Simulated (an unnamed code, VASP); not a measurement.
One calculation of Zr5C2, two programs

```
Zr C
1.0
     5.61170    0.00000    0.00000
    -2.80585    4.85987    0.00000
     0.00000    0.00000    5.13835
Zr C
5 2
Direct
  0.50000 0.00000 0.00000
  0.00000 0.50000 0.00000
  0.50000 0.50000 0.00000
  0.33333 0.66667 0.50000
  0.66667 0.33333 0.50000
  0.00000 0.00000 0.63138
  0.00000 0.00000 0.36862
```

Alike in both runs: functional PBE; k mesh 6 × 6 × 4; occupations gaussian, width 0.1 eV; no spin polarisation.

The unnamed code relaxed the structure, and its values are those at the end. VASP's run is a single point on that final structure, the one shown.

|  | VASP | unnamed code |
| --- | --- | --- |
| version | VASP 6.6.1 | unnamed code |
| potentials or method | VASP PAW PBE potentials, release 64 (Zr_sv, C) | scalar-relativistic, plane waves, PAW |
| plane-wave cutoff (eV) | 520 | 420 |
| valence electrons in the cell | 68 | 68 |

The unnamed code gave:

```
gap on the k mesh at the Fermi level (eV) : none
pressure (GPa)                            : 0.1
rms of the force components (eV/Å)        : 0.010
```

**Question.** What did VASP give for the same quantities?

**Answer.** gap on the k mesh at the Fermi level (eV): none; pressure (GPa): 0.2; rms of the force components (eV/Å): 0.015.

A gap of «none» marks a metal or a gap that the smearing closes.

How long it took:

- unnamed code: 50 s of wall time on 1 thread of an AMD EPYC 7R43 (Zen 3), started by `dft run input.yaml --threads 1 --pin off --max-ram 2560MiB --backend cpu --events-out ev --progress --plain --runs-dir out`.

Each run was timed once on a host shared with other jobs, which can slow it. The unnamed code's time covers its whole relaxation, of 10 steps. The unnamed code was a development build.
